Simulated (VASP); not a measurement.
HfBe, 4 atoms in the cell. Symmetry: Cmcm, No. 63, orthorhombic system. Conventional cell: a = 3.303 Å, b = 10.054 Å, c = 3.729 Å, α = 90.00°, β = 90.00°, γ = 90.00°. Within 3.8 Å of Hf (site symmetry m2m) lie 7 Be at 2.65 to 2.90 Å and 10 Hf at 3.19 to 3.73 Å. Be (site symmetry m2m) has 2 Be at 2.22 Å and 7 Hf at 2.65 to 2.90 Å within 3.0 Å. 

- Program: VASP 6.6.1
- Task: single point
- Functional: r2SCAN
- Potentials or basis: VASP PAW PBE potentials, release 64 (Hf_pv, Be)
- Cutoff: 520 eV
- k mesh: 10 × 10 × 8
- Occupations: gaussian, width 0.1 eV
- Spin: no spin polarisation
- Dipole correction: no
- Further INCAR settings: ALGO = Normal; EDIFF = 1e-06; NBANDS = 20

Potentials or basis: VASP PAW PBE potentials, release 64 (Hf_pv, Be).

Command:

```console
$ cat potpaw_PBE.64/Hf_pv/POTCAR potpaw_PBE.64/Be/POTCAR > POTCAR
$ cp INCAR.step1 INCAR
$ mpirun -np 1 vasp_std > vasp.out
$ cp INCAR.step2 INCAR
$ mpirun -np 1 vasp_std > vasp.out
```

Hardware: 1 thread of Intel(R) Xeon(R) Platinum 8259CL CPU @ 2.50GHz (Skylake/Cascade Lake) (shared host).

Problem. Estimate the wall time of this run.

Solution. Wall time 14 min on 1 thread of Intel(R) Xeon(R) Platinum 8259CL CPU @ 2.50GHz (Skylake/Cascade Lake), on a shared host, peak memory 0.33 GiB. Counts: k points 155.
